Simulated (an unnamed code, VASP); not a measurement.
**Tl2Zn in VASP and in the unnamed code**

```xyz
3
Lattice="3.4444 0.0000 0.0000 0.0000 3.4444 0.0000 0.0000 0.0000 7.0389" Properties=species:S:1:pos:R:3 pbc="T T T"
Zn    0.0000    0.0000    0.0000
Tl    1.7222    1.7222    1.9153
Tl    1.7222    1.7222    5.1236
```

Change from the starting cell: species swapped into the Ga2Cu type (P4/mmm, No. 123).

Alike in both runs: functional PBE; k mesh 6 × 6 × 3; occupations gaussian, width 0.2 eV; no spin polarisation.

The unnamed code relaxed the structure, and its values are those at the end. VASP's run is a single point on that final structure, the one shown.

```csv
,VASP,unnamed code
version,VASP 6.6.1,unnamed code
potentials or method,"VASP PAW PBE potentials, release 64 (Zn, Tl_d)","scalar-relativistic, plane waves, PAW"
plane-wave cutoff (eV),500,420
valence electrons in the cell,38,38
```

The unnamed code gave:

```
gap on the k mesh at the Fermi level (eV) : none
pressure (GPa)                            : -0.1
rms of the force components (eV/Å)        : 0.006
```

Problem. What did VASP give for the same quantities?

Solution. gap on the k mesh at the Fermi level (eV): none; pressure (GPa): -0.2; rms of the force components (eV/Å): 0.003.

A gap of «none» marks a metal or a gap that the smearing closes.

Neither program's run includes spin-orbit coupling.

Run times:

|  | VASP | unnamed code |
| --- | --- | --- |
| wall time | not given | 4.8 s |
| run on | 1 core | 1 thread |
| processor | Intel Xeon Platinum 8375C (Ice Lake) | Intel Xeon 6975P-C (Granite Rapids) |
| launch command | `mpirun -np 1 vasp_std > vasp.out` | `dft run input.yaml --threads 1 --pin off --max-ram 2560MiB --backend cpu --events-out ev --progress --plain --runs-dir out` |

Each run was timed once on a shared host, so it is rough. The unnamed code's time covers its whole relaxation, of 4 steps. The unnamed code was a development build.
